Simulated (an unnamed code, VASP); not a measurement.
**SbO5 in VASP and in the unnamed code**

File INCAR:

```
  PREC = Accurate
  ENCUT = 700
  EDIFF = 1E-7
  ISMEAR = 0
  SIGMA = 0.1
  LREAL = False
  LASPH = True
  NELM = 120
  ALGO = Normal
  ISIF = 3
  LWAVE = False
  LCHARG = False
  GGA = PE
  IBRION = 2
  NSW = 90
  EDIFFG = -0.04
  GGA_COMPAT = False
  NELMIN = 4
```

Contents of KPOINTS:

```
regular mesh
0
Gamma
  6 6 2
```

File POSCAR:

```
SbO5
1.0
    2.5598886500      0.0000000000      0.0000000000
   -1.2799443300      2.2169286000      0.0000000000
    0.0000000000      0.0000000000     12.4429551600
Sb O
1 5
Direct
    0.0000000000      0.0000000000      0.0000000000
    0.6666666700      0.3333333300      0.8353336500
    0.0000000000      0.0000000000      0.6676422400
    0.6666666700      0.3333333300      0.5000000000
    0.0000000000      0.0000000000      0.3323577600
    0.6666666700      0.3333333300      0.1646663500
```

Input for the unnamed code:

```yaml
crystal:
  lattice:
    - [2.55988865, 0.0, 0.0]
    - [-1.27994433, 2.2169286, 0.0]
    - [0.0, 0.0, 12.44295516]
  atoms:
    - { symbol: Sb, position: [0.0, 0.0, 0.0] }
    - { symbol: O, position: [0.66666667, 0.33333333, 0.83533365] }
    - { symbol: O, position: [0.0, 0.0, 0.66764224] }
    - { symbol: O, position: [0.66666667, 0.33333333, 0.5] }
    - { symbol: O, position: [0.0, 0.0, 0.33235776] }
    - { symbol: O, position: [0.66666667, 0.33333333, 0.16466635] }
basis:
  ecutwfc: 420
kpoints:
  mp_grid: { grid: [6, 6, 2] }
hamiltonian:
  xc: pbe
scf:
  occupations: { method: gaussian, width: 0.1 }
  lower_state_search: "off"
output:
  forces: true
  stress: true
  eigenvalues: true
relax:
  adjacent_minimum: "off"
  f_tol: 0.04
  max_steps: 70
  cell: { stress_tol: 0.4 }
```

Change from the starting cell: species swapped into the MgCd5 type (P-6m2, No. 187).

Alike in both runs: task relaxation of cell and atoms; functional PBE; k mesh 6 × 6 × 2; occupations gaussian, width 0.1 eV; no spin polarisation.

```csv
,VASP,unnamed code
version,VASP 6.6.1,unnamed code
potentials or method,"VASP PAW PBE potentials, release 64 (Sb_d_GW, O)","scalar-relativistic, plane waves, PAW"
plane-wave cutoff (eV),700,420
valence electrons in the cell,45,45
```

VASP gave:

* gap on the k mesh at the Fermi level, each at its own relaxed structure (eV): none
* relaxed volume (Å³/atom): 15.54
* relaxed length of the cell vector where the two differ most in proportion (Å): 9.975

What did the unnamed code give for the same quantities?

gap on the k mesh at the Fermi level, each at its own relaxed structure (eV): none; relaxed volume (Å³/atom): 16.10; relaxed length of the cell vector where the two differ most in proportion (Å): 10.148.

A gap of «none» marks a metal or a gap that the smearing closes.

The k mesh is coarse, so the values compare programs but aren't converged. Spin-orbit coupling is off throughout. Noted on VASP's run: the volume moved by over 15 %.

Time and hardware:

- unnamed code: 107 s of wall time on 1 thread of an Arm Neoverse V1, started by `dft run input.yaml --threads 1 --pin off --max-ram 2560MiB --backend cpu --events-out ev --progress --plain --runs-dir out`.

Each run was timed once on a host shared with other jobs, which can slow it. The unnamed code's time covers its whole relaxation, of 29 steps. The unnamed code was a development build.
